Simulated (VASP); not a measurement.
Input of a VASP 6.6.1 run:

File INCAR:

```
  PREC = Accurate
  ENCUT = 500
  EDIFF = 1E-6
  ISMEAR = 0
  SIGMA = 0.01
  LREAL = False
  LASPH = True
  NELM = 120
  ALGO = Normal
  ISIF = 2
  LWAVE = False
  LCHARG = False
  GGA = PE
  NBANDS = 17
  GGA_COMPAT = False
```

Contents of KPOINTS:

```
regular mesh
0
Gamma
  6 6 6
```

The input POSCAR:

```
PbSe
1.0
    0.0000000000      3.1388096712      3.1388096712
    3.1388096712      0.0000000000      3.1388096712
    3.1388096712      3.1388096712      0.0000000000
Pb Se
1 1
Direct
    0.0000000000      0.0000000000      0.0000000000
    0.5000000000      0.5000000000      0.5000000000
```

Potentials or basis: VASP PAW PBE potentials, release 64 (Pb_d, Se).

The run is started by

```bash
$ cat potpaw_PBE.64/Pb_d/POTCAR potpaw_PBE.64/Se/POTCAR > POTCAR
$ mpirun -np 1 vasp_std > vasp.out
```

Task: What does it give for the pressure?

Result: -1.3 GPa.

Task: Predict the band gap on the k mesh.

Result: 0.52 eV.

Caveat: spin-orbit coupling is left out, which moves the levels of the heavy elements. A k mesh can miss the band edges.

Timing: the PBE single point behind this (2 atoms in its input) took 26 s of wall time on one MPI rank of Intel Xeon 8259CL. The host was shared with other jobs.
